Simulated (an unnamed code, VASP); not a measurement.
## One calculation of SrTiO3, two programs

```
CELL_PARAMETERS angstrom
3.90528 0.00000 0.00000
0.00000 3.90528 0.00000
0.00000 0.00000 3.90528
ATOMIC_POSITIONS crystal
Sr 0.50000 0.50000 0.50000
Ti 0.00000 0.00000 0.00000
O 0.50000 0.00000 0.00000
O 0.00000 0.50000 0.00000
O 0.00000 0.00000 0.50000
```

Alike in both runs: task relaxation of the atoms; functional PBEsol; k mesh 6 × 6 × 6; occupations fermi-dirac, width 0.02 eV; no spin polarisation.

|  | VASP | unnamed code |
| --- | --- | --- |
| version | VASP 6.6.1 | unnamed code |
| potentials or method | VASP PAW PBE potentials, release 64 (Sr_sv, Ti_sv, O) | plane-wave PAW, scalar-relativistic |
| plane-wave cutoff (eV) | 520 | 420 |
| valence electrons in the cell | 40 | 40 |

The unnamed code gave:

| Quantity | Value |
| --- | --- |
| gap on the k mesh at the Fermi level, each at its own relaxed structure (eV) | 1.83 |

**Question.** What did VASP give for the same quantities?

**Answer.** gap on the k mesh at the Fermi level, each at its own relaxed structure (eV): 1.80.

VASP's potentials were made for PBE, not for PBEsol. The unnamed code's warnings: stress scf threshold loose.

Noted on VASP's run: the relaxation stopped at its first step, so nothing moved.

Cost of the runs:

|  | VASP | unnamed code |
| --- | --- | --- |
| wall time | not given | 19 s |
| run on | 1 core | 1 thread |
| processor | virtual AMD Turin | Intel Xeon at 2.6 GHz (Ice Lake) |
| launch command | `mpirun -np 1 vasp_std > vasp.out` | `dft run input.yaml --threads 1 --pin off --max-ram 2560MiB --backend cpu --events-out ev --progress --plain --runs-dir out` |

Each run was timed once on a shared host, so it is rough. The unnamed code's time covers its whole relaxation. The unnamed code was a development build.
